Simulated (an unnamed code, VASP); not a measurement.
Two plane-wave programs on Zn

```
Zn
1.0
     2.47348    0.00000    0.00000
     0.00000    2.47348    0.00000
     0.00000    0.00000    2.47348
Zn
1
Direct
  0.00000 0.00000 0.00000
```

Alike in both runs: task single point; functional r2SCAN; k mesh 14 × 14 × 14; occupations fermi-dirac, width 0.1 eV; no spin polarisation.

```csv
,VASP,unnamed code
version,VASP 6.6.1,unnamed code
potentials or method,"VASP PAW PBE potentials, release 64 (Zn)","plane waves (500 eV) with PAW, scalar-relativistic"
plane-wave cutoff (eV),550,500
valence electrons in the cell,12,12
```

VASP gave:

```
pressure (GPa) : 11.3
```

Task: Estimate the unnamed code's values.

Result: Pressure (GPa): 10.6.

VASP's potentials were made for PBE, not for r2SCAN.

Time and hardware:

|  | VASP | unnamed code |
| --- | --- | --- |
| wall time | not given | 6 s |
| run on | 1 core | 1 thread |
| processor | Intel Xeon 6975P-C (Granite Rapids) | Intel Xeon Platinum 8259CL (Skylake/Cascade Lake) |
| launch command | `mpirun -np 1 vasp_std > vasp.out` | `dft run input.yaml --threads 1 --pin off --max-ram 3584MiB --backend cpu --events-out ev --progress --plain --runs-dir out` |

Each run was timed once on a host shared with other jobs, which can slow it. A time includes anything else that the run computed. The unnamed code was a development build.
